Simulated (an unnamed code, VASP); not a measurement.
**Two plane-wave programs on MoS2**

```xyz
3
Lattice="1.5920 0.9191 6.1639 -1.5920 0.9191 6.1639 0.0000 -1.8383 6.1639" Properties=species:S:1:pos:R:3 pbc="T T T"
Mo    0.0000    0.0000    0.0000
S     0.0000    0.0000   13.8392
S     0.0000    0.0000   10.8158
```

Change from the starting cell: volume scaled by 1.02, PAW files.

Alike in both runs: task electric field gradients; functional PBEsol; k mesh 13 × 13 × 13; occupations fermi-dirac, width 0.05 eV; no spin polarisation.

|  | VASP | unnamed code |
| --- | --- | --- |
| version | VASP 6.6.1 | unnamed code |
| potentials or method | VASP PAW PBE potentials, release 64 (Mo_sv, S) | PAW with the unnamed code's default frozen-core files, scalar-relativistic |
| plane-wave cutoff (eV) | 520 | 420 |
| valence electrons in the cell | 26 | 26 |

The unnamed code gave:

| Quantity | Value |
| --- | --- |
| pressure (GPa) | 1.0 |
| traceless stress, the component that is largest in VASP (GPa) | 4.81 |
| rms of the force components (eV/Å) | 0.306 |
| size of Vzz on the site where it differs most (V/Å²) | 88.5 |

Problem. Which values does VASP return?

Solution. Pressure (GPa): 1.0; traceless stress, the component that is largest in VASP (GPa): 4.80; rms of the force components (eV/Å): 0.306; size of Vzz on the site where it differs most (V/Å²): 91.3.

VASP's potentials were made for PBE, not for PBEsol. Atom by atom the forces differ by 0.000 eV/Å (rms over components). The functional is the same, so the differences come from potentials, cutoffs and numerics.

Time and hardware:

- unnamed code: 19 s of wall time on 1 thread of an Intel Xeon Platinum 8488C (Sapphire Rapids), started by `dft run input.yaml --threads 1 --pin off --max-ram 6144MiB --backend cpu --events-out ev --progress --plain --runs-dir out`.

Each time is that of a single run on a shared host, so it is rough. A time includes anything else that the run computed. The unnamed code was a development build. These times show the scale of the cost.
